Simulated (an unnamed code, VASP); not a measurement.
# MoAu2 in VASP and in the unnamed code

File INCAR:

```
SYSTEM = MoAu2
PREC = Accurate
ENCUT = 500
EDIFF = 1E-7
ISMEAR = 0
SIGMA = 0.1
LREAL = .FALSE.
LASPH = .TRUE.
NELM = 300
ALGO = All
ISIF = 3
LWAVE = .FALSE.
LCHARG = .FALSE.
GGA = PE
IBRION = 2
NSW = 90
EDIFFG = -0.04
GGA_COMPAT = .FALSE.
NELMIN = 4
ISEARCH = 1
KPAR = 4
```

KPOINTS

```
regular mesh
0
G
  6 6 6
  0 0 0
```

The input POSCAR:

```
MoAu2
1.0
   -2.0228144180      2.0228144180      3.3176236470
    2.0228144180     -2.0228144180      3.3176236470
    2.0228144180      2.0228144180     -3.3176236470
Mo Au
1 2
Direct
    0.0000000000      0.0000000000      0.0000000000
    0.5930000000      0.5930000000      0.0000000000
    0.4070000000      0.4070000000      0.0000000000
```

Input for the unnamed code:

```yaml
crystal:
  lattice:
    - [-2.022814418, 2.022814418, 3.317623647]
    - [2.022814418, -2.022814418, 3.317623647]
    - [2.022814418, 2.022814418, -3.317623647]
  atoms:
    - { symbol: Mo, position: [0.0, 0.0, 0.0] }
    - { symbol: Au, position: [0.593, 0.593, 0.0] }
    - { symbol: Au, position: [0.407, 0.407, 0.0] }
basis:
  ecutwfc: 420
kpoints:
  mp_grid: { grid: [6, 6, 6] }
hamiltonian:
  xc: pbe
scf:
  occupations: { method: gaussian, width: 0.1 }
  lower_state_search: "off"
output:
  forces: true
  stress: true
  eigenvalues: true
relax:
  adjacent_minimum: "off"
  f_tol: 0.04
  max_steps: 70
  cell: { stress_tol: 0.4 }
```

Alike in both runs: task relaxation of cell and atoms; functional PBE; k mesh 6 × 6 × 6; occupations gaussian, width 0.1 eV; no spin polarisation.

|  | VASP | unnamed code |
| --- | --- | --- |
| version | VASP 6.6.1 | unnamed code |
| potentials or method | VASP PAW PBE potentials, release 64 (Mo_sv, Au) | scalar-relativistic, plane waves, PAW |
| plane-wave cutoff (eV) | 500 | 420 |
| valence electrons in the cell | 36 | 52 |

|  | VASP | unnamed code | unnamed code less VASP |
| --- | --- | --- | --- |
| gap on the k mesh at the Fermi level, each at its own relaxed structure (eV) | none | none | - |
| relaxed volume (Å³/atom) | 17.10 | 17.13 | +0.038 |
| relaxed length of the cell vector where the two differ most in proportion (Å) | 4.908 | 4.922 | +0.0141 |

A gap of «none» marks a metal or a gap that the smearing closes. VASP's potentials hold 36 valence electrons a cell and the unnamed code's 52, so a difference there can come from the potentials and not from the codes.

The k mesh is coarse, so the values compare programs but aren't converged. Neither program's run includes spin-orbit coupling.

How long it took:

- unnamed code: 46 s of wall time on 1 thread of an Arm Neoverse V2, started by `dft run input.yaml --threads 1 --pin off --max-ram 2560MiB --backend cpu --events-out ev --progress --plain --runs-dir out`.

Each run was timed once on a shared host, so it is rough. The unnamed code's time covers its whole relaxation, of 16 steps. The unnamed code was a development build.
